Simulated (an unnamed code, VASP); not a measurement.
## One calculation of SnO2, two programs

```
CELL_PARAMETERS angstrom
4.44810 0.00000 0.00000
0.00000 5.68147 0.00000
0.00000 0.00000 4.92123
ATOMIC_POSITIONS crystal
Sn 0.50000 0.66734 0.75000
Sn 0.00000 0.83266 0.25000
Sn 0.50000 0.33266 0.25000
Sn 0.00000 0.16734 0.75000
O 0.73093 0.60502 0.07769
O 0.23093 0.89498 0.92231
O 0.76907 0.89498 0.57769
O 0.26907 0.60502 0.42231
O 0.73093 0.39498 0.57769
O 0.23093 0.10502 0.42231
O 0.76907 0.10502 0.07769
O 0.26907 0.39498 0.92231
```

Change from the starting cell: volume 10.364 Å^3 an atom, stretch along b over the lengths across it, relative to the relaxed cell 1.0549.

Alike in both runs: task single point; functional LDA; k mesh 6 × 6 × 6; occupations gaussian, width 0.05 eV; no spin polarisation.

```csv
,VASP,unnamed code
version,VASP 6.6.1,unnamed code
potentials or method,"VASP PAW LDA potentials, release 64 (Sn_d, O), cutoff 520 eV","scalar-relativistic, plane waves, PAW"
valence electrons in the cell,104,104
```

|  | VASP | unnamed code | unnamed code less VASP |
| --- | --- | --- | --- |
| gap on the k mesh at the Fermi level (eV) | 2.96 | 2.92 | -0.036 |
| least direct gap on the mesh (eV) | 2.97 | 2.94 | -0.037 |
| rms of the force components (eV/Å) | 0.439 | 0.414 | -0.0255 |

LDA's correlation is that of Perdew and Zunger in VASP and of Perdew and Wang (1992) in the unnamed code. Atom by atom the forces differ by 0.027 eV/Å (rms over components).

Cost of the runs:

- unnamed code: 30 s of wall time on 4 threads of an Arm Neoverse N1, started by `dft run input.yaml --threads 4 --pin off --max-ram 8192MiB --backend cpu --events-out ev --progress --plain --runs-dir out`.

Each run was timed once on a shared host, so it is rough. A time includes anything else that the run computed. The unnamed code was a development build. These times show the scale of the cost.
